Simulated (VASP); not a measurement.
# CdTe (P1) in VASP: a series of runs

The runs below take CdTe through single point, with PBE.

Everything below comes from runs of VASP 6.6.1. Logs are shortened: lines on timing, memory, paths and dates and some standing lists are left out, and cuts for length are marked.

## 1. The cell of the first run

The typed cell holds 4 atoms: a = 9.283 Å, b = 4.642 Å, c = 4.642 Å, α = 60.00°, β = 60.00°, γ = 60.00°.

## 2. Single point, PBE

The input, INCAR:

```
SYSTEM = CdTe
ALGO     = Normal         ! electronic algorithm
EDIFF    = 1E-7           ! SCF threshold, eV
ENCUT    = 520            ! plane-wave cutoff, eV
GGA      = PE             ! functional
ISIF     = 2              ! what is computed and relaxed
ISMEAR   = -1             ! smearing method
LASPH    = .TRUE.         ! aspherical terms in the spheres
LCHARG   = .TRUE.         ! write CHGCAR
LELF     = .TRUE.         ! ELF
LREAL    = .FALSE.        ! projectors in reciprocal space
LVHAR    = .TRUE.       
LWAVE    = .FALSE.        ! write WAVECAR
NBANDS   = 26             ! bands
NELM     = 60             ! most SCF steps
PREC     = Accurate       ! precision mode
SIGMA    = 0.08           ! smearing width, eV
```

The input, KPOINTS:

```
k-points
0
G
  3 5 5
  0 0 0
```

The input, POSCAR:

```
CdTe
1.0
    0.0000000000      6.5642271124      6.5642271124
    3.2821135562      0.0000000000      3.2821135562
    3.2821135562      3.2821135562      0.0000000000
Cd Te
2 2
Direct
    0.0025202510     -0.0203659925      0.0154834679
    0.5172929641     -0.0025506430     -0.0085251468
    0.3633350826      0.7505538604      0.7742903944
    0.8692097946      0.7696356195      0.7195794599
```

Potentials or basis: VASP PAW PBE potentials, release 64 (Cd, Te).

Launch:

```console
> cat potpaw_PBE.64/Cd/POTCAR potpaw_PBE.64/Te/POTCAR > POTCAR
> mpirun -np 1 vasp_std > vasp.out
```

OUTCAR:

```text
SYSTEM = CdTe
   EDIFF = 1E-7
   ENCUT = 520
   GGA = PE
   ISIF = 2
   ISMEAR = -1
   LASPH = .TRUE.
   LREAL = .FALSE.
   NELM = 60
   PREC = Accurate

 ion  position               nearest neighbor table
   1  0.003  0.980  0.015-   4 2.67   3 2.74   4 2.93   4 3.00
   2  0.517  0.997  0.991-   4 2.67   3 2.86   3 2.93   3 2.97
   3  0.363  0.751  0.774-   1 2.74   2 2.86   2 2.93   2 2.97
   4  0.869  0.770  0.720-   1 2.67   2 2.67   1 2.93   1 3.00

  LATTYP: Found a trigonal (rhomboedric) cell.
 ALAT       =     8.0395034906
 COS(alpha) =     0.8333333333

  Lattice vectors:

 A1 = (   3.2821135562,  -3.2821135562,  -6.5642271124)
 A2 = (   6.5642271124,  -3.2821135562,  -3.2821135562)
 A3 = (   3.2821135562,  -6.5642271124,  -3.2821135562)

Analysis of symmetry for initial positions (statically):
=====================================================================
 Subroutine PRICEL returns:
 Original cell was already a primitive cell.

 Routine SETGRP: Setting up the symmetry group for a
 trigonal (rhombohedral) supercell.

 Subroutine GETGRP returns: Found  1 space group operations
 (whereof  1 operations were pure point group operations)
 out of a pool of 12 trial point group operations.

The static configuration has the point symmetry C_1 .

Analysis of symmetry for dynamics (positions and initial velocities):
=====================================================================
 Subroutine PRICEL returns:
 Original cell was already a primitive cell.

 Routine SETGRP: Setting up the symmetry group for a
 trigonal (rhombohedral) supercell.

 Subroutine GETGRP returns: Found  1 space group operations
 (whereof  1 operations were pure point group operations)
 out of a pool of 12 trial point group operations.

The dynamic configuration has the point symmetry C_1 .

 Subroutine INISYM returns: Found  1 space group operations
 (whereof  1 operations are pure point group operations),
 and found     1 'primitive' translations

----------------------------------------------------------------------------------------

                                     Primitive cell

  volume of cell :     141.4232

  direct lattice vectors                    reciprocal lattice vectors
     0.000000000  6.564227112  6.564227112    -0.076170430  0.076170430  0.076170430
     3.282113556  0.000000000  3.282113556     0.152340859 -0.152340859  0.152340859
     3.282113556  3.282113556  0.000000000     0.152340859  0.152340859 -0.152340859

  length of vectors
     9.283219009  4.641609504  4.641609504     0.131931054  0.263862109  0.263862109

  position of ions in fractional coordinates (direct lattice)
     0.002520251  0.979634008  0.015483468
     0.517292964  0.997449357  0.991474853
     0.363335083  0.750553860  0.774290394
     0.869209795  0.769635620  0.719579460

  ion indices of the primitive-cell ions
   primitive index   ion index
                 1           1
                 2           2
                 3           3
                 4           4

----------------------------------------------------------------------------------------

 KPOINTS: k-points

Automatic generation of k-mesh.
 Grid dimensions read from file:
 generate k-points for:    3    5    5

 Generating k-lattice:

  Cartesian coordinates                     Fractional coordinates (reciprocal lattice)
    -0.025390143  0.025390143  0.025390143     0.333333333  0.000000000  0.000000000
     0.030468172 -0.030468172  0.030468172     0.000000000  0.200000000  0.000000000
     0.030468172  0.030468172 -0.030468172     0.000000000  0.000000000  0.200000000

  Length of vectors
     0.043977018  0.052772422  0.052772422

  Shift w.r.t. Gamma in fractional coordinates (k-lattice)
     0.000000000  0.000000000  0.000000000

 -----------------------------------------------------------------------------
|                                                                             |
|           W    W    AA    RRRRR   N    N  II  N    N   GGGG   !!!           |
|           W    W   A  A   R    R  NN   N  II  NN   N  G    G  !!!           |
|           W    W  A    A  R    R  N N  N  II  N N  N  G       !!!           |
|           W WW W  AAAAAA  RRRRR   N  N N  II  N  N N  G  GGG   !            |
|           WW  WW  A    A  R   R   N   NN  II  N   NN  G    G                |
|           W    W  A    A  R    R  N    N  II  N    N   GGGG   !!!           |
|                                                                             |
|     Your reciprocal lattice and k-lattice belong to different lattice       |
|     classes:                                                                |
|                                                                             |
|        The reciprocal lattice is rhombohedral (trigonal),                   |
|        whereas your k-lattice is base-centered monoclinic.                  |
|                                                                             |
|     Results are often still useful ...                                      |
|                                                                             |
 -----------------------------------------------------------------------------

 WARNING: IBZKPT: internal override: KBLOWUP is changed to .FALSE.
      ... skipping the blow-up phase ...

 Subroutine IBZKPT returns following result:
 ===========================================

 Found     38 irreducible k-points:

 Following reciprocal coordinates:
            Coordinates               Weight
  0.000000  0.000000  0.000000      1.000000
  0.333333  0.000000  0.000000      2.000000
  0.000000  0.200000  0.000000      2.000000
  0.333333  0.200000  0.000000      2.000000
 -0.333333  0.200000  0.000000      2.000000
  0.000000  0.400000  0.000000      2.000000
[... 16 lines left out ...]
 -0.333333 -0.200000  0.200000      2.000000
  0.000000  0.000000  0.400000      2.000000
 [... further k-points ...]
   k-points           NKPTS =     38   k-points in BZ     NKDIM =     38   number of bands    NBANDS=     26
   number of dos      NEDOS =    301   number of ions     NIONS =      4
   total plane-waves  NPLWV =  90720
   dimension x,y,z NGX =    70 NGY =   36 NGZ =   36
   dimension x,y,z NGXF=   140 NGYF=   72 NGZF=   72
   ions per type =               2   2
   NGX,Y,Z   is equivalent  to a cutoff of  12.54, 12.89, 12.89 a.u.
   NGXF,Y,Z  is equivalent  to a cutoff of  25.07, 25.79, 25.79 a.u.
 SYSTEM =  CdTe
   PREC   = accura    normal or accurate (medium, high low for compatibility)
   ISTART =      0    job   : 0-new  1-cont  2-samecut
   ICHARG =      2    charge: 1-file 2-atom 10-const
   ISPIN  =      1    spin polarized calculation?
   LNONCOLLINEAR =      F non collinear calculations
   LSORBIT =      F    spin-orbit coupling
   LASPH  =      T    aspherical Exc in radial PAW
   ENCUT  =  520.0 eV  38.22 Ry    6.18 a.u.  17.26  8.63  8.63*2*pi/ulx,y,z
   NELM   =     60;   NELMIN=  2; NELMDL= -5     # of ELM steps
   EDIFF  = 0.1E-06   stopping-criterion for ELM
   LREAL  =      F    real-space projection
   EDIFFG = 0.1E-05   stopping-criterion for IOM
   NSW    =      0    number of steps for IOM
   IBRION =     -1    ionic relax: 0-MD 1-quasi-New 2-CG
   NFREE  =      0    steps in history (QN), initial steepest desc. (CG)
   ISIF   =      2    stress and relaxation
   ISYM   =      2    0-nonsym 1-usesym 2-fastsym
   POTIM  = 0.5000    time-step for ionic-motion
   TEBEG  =    0.0;   TEEND  =   0.0 temperature during run
   PSTRESS=    0.0 pullay stress
   NELECT =      36.0000    total number of electrons
   NUPDOWN=      -1.0000    fix difference up-down
   EMIN   =  10.00;   EMAX   =-10.00  energy-range for DOS
   EFERMI =   0.00;   METHOD = LEGACY
   ISMEAR =    -1;   SIGMA  =   0.08  broadening in eV -4-tet -1-fermi 0-gaus
   EFERMI_NEDOS =   21; number of points for ismear=-14 and -15
   IALGO  =     38    algorithm
   IMIX   =      4    mixing-type and parameters
     AMIX     =   0.40;   BMIX     =  1.00
     AMIX_MAG =   1.60;   BMIX_MAG =  1.00
  volume/ion in A,a.u.               =      35.36       238.59
  Fermi-wavevector in a.u.,A,eV,Ry     =   1.037533  1.960654 14.646338  1.076475
  Thomas-Fermi vector in A             =   2.171976
   LORBIT       =      0    0 simple, 1 ext, 2 COOP (PROOUT), +10 PAW based schemes
   GGA     = PE    functional components
   LHFCALC =     F    Hartree Fock is set to
   AEXX    =    0.0000 exact exchange contribution
   IVDW    =     0    specifies the selected vdW correction
   LEPSILON=     F    determine dielectric tensor
   LRPA    =     F    only Hartree local field effects (RPA)
 non-spin polarized calculation
  energy-cutoff  :      520.00
  volume of cell :      141.42
 maximum number of plane-waves:      3834
 NGX is ok and might be reduce to    70
   NGX = 35   NGY = 17   NGZ = 17

 number of electron      36.0000002 magnetization

 Free energy of the ion-electron system (eV)
  ---------------------------------------------------
  ext. energy  EPLUGINS =         0.00000000
  ---------------------------------------------------
  free energy    TOTEN  =        -9.36127676 eV

  energy without entropy =       -9.36037723  energy(sigma->0) =       -9.36082699

 E-fermi :   2.4314     XC(G=0):  -8.4129

 val. band max:        2.1075750363   @ k =   0.0000   0.0000   0.0000
 cond. band min:       2.6832156611   @ k =   0.0000   0.0000   0.0000
 fundamental gap:      0.5756406248
 Fermi energy:         2.4314095810

 k-point     1 :       0.0000    0.0000    0.0000
  band No.  band energies     occupation
      1      -9.0862      2.00000
      2      -8.5330      2.00000
      3      -6.3320      2.00000
      4      -6.2452      2.00000
      5      -6.2016      2.00000
      6      -6.0895      2.00000
[... 18 lines left out ...]
     25       7.5287      0.00000
     26       9.1865      0.00000

 k-point     2 :       0.3333    0.0000    0.0000
  band No.  band energies     occupation
      1      -9.0295      2.00000
      2      -8.5870      2.00000
      3      -6.3145      2.00000
      4      -6.2008      2.00000
      5      -6.1842      2.00000
      6      -6.0776      2.00000
[... 630 lines left out ...]
 k-point    24 :       0.0000    0.0000    0.4000
  band No.  band energies     occupation
      1      -8.8070      2.00000
      2      -8.4111      2.00000
      3      -6.1913      2.00000
      4      -6.1667      2.00000
      5      -6.1398      2.00000
      6      -6.0998      2.00000
[... 18 lines left out ...]
     25       9.7815      0.00000
     26      10.0954      0.00000

 [... further k-points ...]

------------------------ aborting loop because EDIFF is reached ----------------------------------------

  FORCE on cell =-STRESS in cart. coord.  units (eV):
  Direction    XX          YY          ZZ          XY          YZ          ZX
  --------------------------------------------------------------------------------------
  -------------------------------------------------------------------------------------
  Total        1.7708460      1.3463557      1.6144393     -0.5509218      0.4701826     -1.9556522
  in kB       20.0618311     15.2528004     18.2899068     -6.2413671      5.3266771    -22.1554923
  external PRESSURE =      17.8681794 kB  Pullay stress =       0.0000000 kB

 VOLUME and BASIS-vectors are now :
 -----------------------------------------------------------------------------
  energy-cutoff  :      520.00
  volume of cell :      141.42
      direct lattice vectors                 reciprocal lattice vectors
     0.000000000  6.564227112  6.564227112    -0.076170430  0.076170430  0.076170430
     3.282113556  0.000000000  3.282113556     0.152340859 -0.152340859  0.152340859
     3.282113556  3.282113556  0.000000000     0.152340859  0.152340859 -0.152340859

 POSITION                                       TOTAL-FORCE (eV/Angst)
 -----------------------------------------------------------------------------------
      3.26609      0.06736      3.23181        -0.253203     -0.938208      0.336023
      6.52788      6.64976      6.66937         0.648001     -0.510340     -0.800574
      5.00471      4.92632      4.84842        -0.438331      0.231204      0.629227
      4.88777      8.06743      8.23172         0.043532      1.217343     -0.164675
 -----------------------------------------------------------------------------------
    total drift:                               -0.000090     -0.000190      0.000417

  FREE ENERGIE OF THE ION-ELECTRON SYSTEM (eV)
  ---------------------------------------------------
  free  energy   TOTEN  =        -9.3612767556 eV

  energy  without entropy=       -9.3603772297  energy(sigma->0) =       -9.36082699
```

It took 2.2 min on 1 thread of Intel Xeon Platinum 8259CL at 2.50GHz (Skylake/Cascade Lake), shared host; peak memory 0.36 GiB.

Results:

| Item | Value |
| --- | --- |
| Free energy | -9.3613 eV |
| Pressure | 1.8 GPa |
| Largest force | 1.229 eV/Å |
| Band gap on the k mesh | 0.58 eV, direct |

Forces in eV/Å, atoms in the order of the input:
```
Cd  -0.253 -0.938  0.336
Cd   0.648 -0.510 -0.801
Te  -0.438  0.231  0.629
Te   0.044  1.217 -0.165
```

Caveat: spin-orbit coupling is left out, which moves the levels of the heavy elements; forces of over 1 eV/Å act on the atoms, so gaps and moduli don't describe the material at rest.

## 3. Single point, PBE

The input, INCAR:

```
ALGO = Normal
EDIFF = 1E-6
ENCUT = 400
GGA = PE
GGA_COMPAT = False
ISIF = 2
ISMEAR = -1
LASPH = True
LCHARG = False
LREAL = False
LWAVE = False
NBANDS = 26
NELM = 120
PREC = Accurate
SIGMA = 0.08
```

The input, KPOINTS:

```
k-points
0
Gamma
  3 5 5
```

The input, POSCAR:

```
CdTe
1.0
    0.0000000000      6.5642271124      6.5642271124
    3.2821135562      0.0000000000      3.2821135562
    3.2821135562      3.2821135562      0.0000000000
Cd Te
2 2
Direct
    0.0025208604     -0.0203699533      0.0154898662
    0.5172961633     -0.0025515571     -0.0085291077
    0.3633339400      0.7505537081      0.7742917655
    0.8692075095      0.7696401897      0.7195758037
```

Potentials or basis: VASP PAW PBE potentials, release 64 (Cd, Te).

Launch:

```console
> cat potpaw_PBE.64/Cd/POTCAR potpaw_PBE.64/Te/POTCAR > POTCAR
> mpirun -np 1 vasp_std > vasp.out
```

OUTCAR:

```text
EDIFF = 1E-6
   ENCUT = 400
   GGA = PE
   ISIF = 2
   ISMEAR = -1
   LASPH = True
   LREAL = False
   NELM = 120
   PREC = Accurate

 ion  position               nearest neighbor table
   1  0.003  0.980  0.015-   4 2.67   3 2.74   4 2.93   4 3.00
   2  0.517  0.997  0.991-   4 2.67   3 2.86   3 2.93   3 2.97
   3  0.363  0.751  0.774-   1 2.74   2 2.86   2 2.93   2 2.97
   4  0.869  0.770  0.720-   1 2.67   2 2.67   1 2.93   1 3.00

  LATTYP: Found a trigonal (rhomboedric) cell.
[... 915 lines left out ...]

  FORCE on cell =-STRESS in cart. coord.  units (eV):
  Direction    XX          YY          ZZ          XY          YZ          ZX
  --------------------------------------------------------------------------------------
  -------------------------------------------------------------------------------------
  Total        1.5066050      1.0829379      1.3509760     -0.5503349      0.4700064     -1.9545366
  in kB       17.0682576     12.2685522     15.3051436     -6.2347184      5.3246808    -22.1428535
  external PRESSURE =      14.8806512 kB  Pullay stress =       0.0000000 kB

 VOLUME and BASIS-vectors are now :
 -----------------------------------------------------------------------------
  energy-cutoff  :      400.00
  volume of cell :      141.42
      direct lattice vectors                 reciprocal lattice vectors
     0.000000000  6.564227112  6.564227112    -0.076170430  0.076170430  0.076170430
     3.282113556  0.000000000  3.282113556     0.152340859 -0.152340859  0.152340859
     3.282113556  3.282113556  0.000000000     0.152340859  0.152340859 -0.152340859

 POSITION                                       TOTAL-FORCE (eV/Angst)
 -----------------------------------------------------------------------------------
      3.26610      0.06739      3.23180        -0.253380     -0.938803      0.335710
      6.52786      6.64977      6.66939         0.648411     -0.510243     -0.801081
      5.00472      4.92632      4.84841        -0.438488      0.231147      0.629789
      4.88778      8.06741      8.23172         0.043458      1.217900     -0.164418
 -----------------------------------------------------------------------------------
    total drift:                               -0.000133      0.000123     -0.000687

  FREE ENERGIE OF THE ION-ELECTRON SYSTEM (eV)
  ---------------------------------------------------
  free  energy   TOTEN  =        -9.3568017140 eV

  energy  without entropy=       -9.3558959410  energy(sigma->0) =       -9.35634883
```

It took 90 s on 1 thread of Intel Xeon Platinum 8488C (Sapphire Rapids), shared host; peak memory 0.26 GiB.

What came out:

```yaml
Free_energy: -9.3568 eV
Pressure: 1.5 GPa
Largest_force: 1.230 eV/Å
Band_gap_on_the_k_mesh: 0.57 eV, direct
```

Forces on the atoms (eV/Å):
```
Cd  -0.253 -0.939  0.336
Cd   0.648 -0.510 -0.801
Te  -0.438  0.231  0.630
Te   0.043  1.218 -0.164
```

Caveat: spin-orbit coupling is left out, which moves the levels of the heavy elements; forces of over 1 eV/Å act on the atoms, so gaps and moduli don't describe the material at rest.
